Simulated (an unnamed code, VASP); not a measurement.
**Si in VASP and in the unnamed code**

```xyz
4
Lattice="3.9852 0.0000 0.0000 -1.9926 3.4513 0.0000 0.0000 0.0000 6.0881" Properties=species:S:1:pos:R:3 pbc="T T T"
Si    0.0000    2.3008    0.3841
Si    1.9926    1.1504    3.4282
Si    0.0000    2.3008    2.6600
Si    1.9926    1.1504    5.7040
```

Change from the starting cell: strain +0.040 along x and y, -0.040 along z, atoms carried along.

Alike in both runs: task single point; functional r2SCAN; k mesh 12 × 12 × 4; occupations gaussian, width 0.05 eV; no spin polarisation.

|  | VASP | unnamed code |
| --- | --- | --- |
| version | VASP 6.6.1 | unnamed code |
| potentials or method | VASP PAW PBE potentials, release 64 (Si) | scalar-relativistic, plane waves, PAW |
| plane-wave cutoff (eV) | 520 | 500 |
| valence electrons in the cell | 16 | 16 |

|  | VASP | unnamed code | unnamed code less VASP |
| --- | --- | --- | --- |
| gap on the k mesh at the Fermi level (eV) | 0.28 | 0.27 | -0.013 |
| least direct gap on the mesh (eV) | 0.33 | 0.32 | -0.009 |
| pressure (GPa) | -2.6 | -2.4 | +0.21 |
| traceless stress, the component that is largest in VASP (GPa) | 12.55 | 12.53 | -0.020 |
| rms of the force components (eV/Å) | 0.537 | 0.542 | +0.0055 |

VASP's potentials were made for PBE, not for r2SCAN. Atom by atom the forces differ by 0.005 eV/Å (rms over components).

Time and hardware:

|  | VASP | unnamed code |
| --- | --- | --- |
| wall time | not given | 2.2 s |
| run on | 1 core | 2 threads |
| processor | Intel Xeon 6975P-C (Granite Rapids) | Intel Xeon 6975P-C (Granite Rapids) |
| launch command | `mpirun -np 1 vasp_std > vasp.out` | `dft run input.yaml --threads 2 --pin off --max-ram 5120MiB --backend cpu --events-out ev --progress --plain --runs-dir out` |

Each run was timed once on a shared host, so it is rough. A time includes anything else that the run computed. The unnamed code was a development build. These times show the scale of the cost.
